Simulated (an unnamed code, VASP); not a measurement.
**Si5Sn in VASP and in the unnamed code**

INCAR

```
SYSTEM = Si5Sn
ALGO = Normal
EDIFF = 1E-6
EDIFFG = -0.04
ENCUT = 600
GGA = PE
IBRION = 2
ISIF = 3
ISMEAR = 0
LASPH = .True.
LCHARG = .False.
LREAL = .False.
LWAVE = .False.
NELM = 60
NSW = 90
PREC = Accurate
SIGMA = 0.1
```

KPOINTS

```
k-points
0
Gamma
  6 6 2
  0 0 0
```

POSCAR

```
Si5Sn
1.0
    3.9266100200      0.0000000000      0.0000000000
   -1.9633050100      3.4005440300      0.0000000000
    0.0000000000      0.0000000000      8.3400603800
Si Sn
5 1
Direct
    0.5000000000      0.0000000000      0.5000000000
    0.0000000000      0.5000000000      0.5000000000
    0.5000000000      0.5000000000      0.5000000000
    0.0000000000      0.0000000000      0.8418738700
    0.0000000000      0.0000000000      0.1581261300
    0.0000000000      0.0000000000      0.5000000000
```

Input for the unnamed code:

```yaml
crystal:
  lattice:
    - [3.92661002, 0.0, 0.0]
    - [-1.96330501, 3.40054403, 0.0]
    - [0.0, 0.0, 8.34006038]
  atoms:
    - { symbol: Si, position: [0.5, 0.0, 0.5] }
    - { symbol: Si, position: [0.0, 0.5, 0.5] }
    - { symbol: Si, position: [0.5, 0.5, 0.5] }
    - { symbol: Si, position: [0.0, 0.0, 0.84187387] }
    - { symbol: Si, position: [0.0, 0.0, 0.15812613] }
    - { symbol: Sn, position: [0.0, 0.0, 0.5] }
basis:
  ecutwfc: 420
kpoints:
  mp_grid: { grid: [6, 6, 2] }
hamiltonian:
  xc: pbe
scf:
  occupations: { method: gaussian, width: 0.1 }
  lower_state_search: "off"
output:
  forces: true
  stress: true
  eigenvalues: true
relax:
  adjacent_minimum: "off"
  f_tol: 0.04
  max_steps: 70
  cell: { stress_tol: 0.4 }
```

Alike in both runs: task relaxation of cell and atoms; functional PBE; k mesh 6 × 6 × 2; occupations gaussian, width 0.1 eV; no spin polarisation.

|  | VASP | unnamed code |
| --- | --- | --- |
| version | VASP 6.6.1 | unnamed code |
| potentials or method | VASP PAW PBE potentials, release 64 (Si, Sn_d), cutoff 600 eV | scalar-relativistic, plane waves, PAW |
| valence electrons in the cell | 34 | 34 |

|  | VASP | unnamed code | unnamed code less VASP |
| --- | --- | --- | --- |
| gap on the k mesh at the Fermi level, each at its own relaxed structure (eV) | none | none | - |
| relaxed volume (Å³/atom) | 32.87 | 32.97 | +0.096 |
| relaxed length of the cell vector where the two differ most in proportion (Å) | 5.573 | 5.580 | +0.0067 |

A gap of «none» marks a metal or a gap that the smearing closes.

The k mesh is coarse, so the values compare programs but aren't converged. Noted on VASP's run: the volume moved by over 15 %.

Time and hardware:

|  | VASP | unnamed code |
| --- | --- | --- |
| wall time | not given | 41 s |
| run on | 1 core | 1 thread |
| processor | AMD EPYC 7R43 (Zen 3) | AMD EPYC 7R43 (Zen 3) |
| launch command | `mpirun -np 1 vasp_std > vasp.out` | `dft run input.yaml --threads 1 --pin off --max-ram 2560MiB --backend cpu --events-out ev --progress --plain --runs-dir out` |

Each time is that of a single run on a shared host, so it is rough. The unnamed code's time covers its whole relaxation, of 16 steps. The unnamed code was a development build.
